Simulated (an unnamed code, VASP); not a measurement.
## One calculation of SnO2, two programs

```xyz
6
Lattice="4.7529 0.0000 0.0000 0.0000 4.7529 0.0000 0.0000 0.0000 3.3408" Properties=species:S:1:pos:R:3 pbc="T T T"
Sn    2.3764    2.3764    1.6704
Sn    0.0000    0.0000    0.0000
O     1.5963    1.5966    0.0000
O     3.9728    0.7798    1.6704
O     0.7801    3.9730    1.6704
O     3.1565    3.1563    0.0000
```

Alike in both runs: task single point; functional PBE; k mesh 6 × 6 × 8; occupations gaussian, width 0.05 eV; no spin polarisation.

|  | VASP | unnamed code |
| --- | --- | --- |
| version | VASP 6.6.1 | unnamed code |
| potentials or method | VASP PAW PBE potentials, release 64 (Sn_d, O) | scalar-relativistic, plane waves, PAW |
| plane-wave cutoff (eV) | 520 | 520 |
| valence electrons in the cell | 52 | 52 |

VASP gave:

| Item | Value |
| --- | --- |
| gap on the k mesh at the Fermi level (eV) | 0.72 |
| least direct gap on the mesh (eV) | 0.72 |
| pressure (GPa) | 11.2 |
| traceless stress, the component that is largest in VASP (GPa) | -0.33 |
| rms of the force components (eV/Å) | 2.348 |

Question: Which values does the unnamed code return?

Answer: gap on the k mesh at the Fermi level (eV): 0.73; least direct gap on the mesh (eV): 0.73; pressure (GPa): 10.5; traceless stress, the component that is largest in VASP (GPa): -1.07; rms of the force components (eV/Å): 2.321.

Atom by atom the forces differ by 0.027 eV/Å (rms over components). The functional is the same, so the differences come from potentials, cutoffs and numerics.

How long it took:

|  | VASP | unnamed code |
| --- | --- | --- |
| wall time | not given | 2.6 s |
| run on | 1 core | 2 threads |
| processor | AMD EPYC 9R45 (Zen 5) | AMD EPYC 9R45 (Zen 5) |
| launch command | `mpirun -np 1 vasp_std > vasp.out` | `dft run input.yaml --threads 2 --pin off --max-ram 4096MiB --backend cpu --events-out ev --progress --plain --runs-dir out` |

Each run was timed once on a host shared with other jobs, which can slow it. A run may also have computed things that aren't shown. The unnamed code was a development build. These times show the scale of the cost.
